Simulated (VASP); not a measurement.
Crystal: CaO.

```
Ca O
1.0
     0.00000    2.46840    2.46840
     2.46840    0.00000    2.46840
     2.46840    2.46840    0.00000
Ca O
1 1
Cartesian
  -0.0003 0.0095 -0.0056
  2.4876 0.0635 0.0422
```

- Program: VASP 6.6.1
- Task: relaxation of cell and atoms
- Functional: PBE
- Potentials or basis: VASP PAW PBE potentials, release 64 (Ca_sv, O)
- Cutoff: 600 eV
- k mesh: 4 × 4 × 4
- Occupations: gaussian, width 0.01 eV
- Spin: no spin polarisation

At the start: pressure -5.4 GPa; volume 15.04 Å³/atom.

**Question.** Where does the relaxation end?

**Answer.** Over 8 steps the energy falls by 19.0 meV/atom and the volume is 14.15 Å³/atom (-5.9 %); space group Cm (No. 8, to 0.1 Å) before, Fm-3m (No. 225, to 0.1 Å).

Step by step:
```tsv
step	energy change (eV)	largest force (eV/Å)	pressure (GPa)	volume (Å³)
1	0.0000	0.1408	-5.43	30.08
2	-0.0310	0.1752	1.65	27.92
3	-0.0327	0.1704	0.18	28.30
4	-0.0351	0.1252	0.17	28.28
5	-0.0379	0.0044	0.21	28.25
6	-0.0380	0.0016	-0.21	28.36
7	-0.0380	0.0025	-0.06	28.32
8	-0.0380	0.0014	0.01	28.30
```

Final structure:
```
Ca O
1.0
     0.00006    2.41875    2.41881
     2.41902    0.00009    2.41878
     2.41902    2.41872    0.00009
Ca O
1 1
Direct
  0.00912 0.99823 0.00560
  0.50924 0.49824 0.50563
```

Caveat: the k points lie up to 0.56 Å⁻¹ apart in the final cell.

The PBE cell relaxation behind this (2 atoms in its input) took 85 s of wall time on one MPI rank of Intel Xeon Platinum 8259CL (Skylake/Cascade Lake). The command was `mpirun -np 1 vasp_std > vasp.out`. The host was shared, so the time is rough.
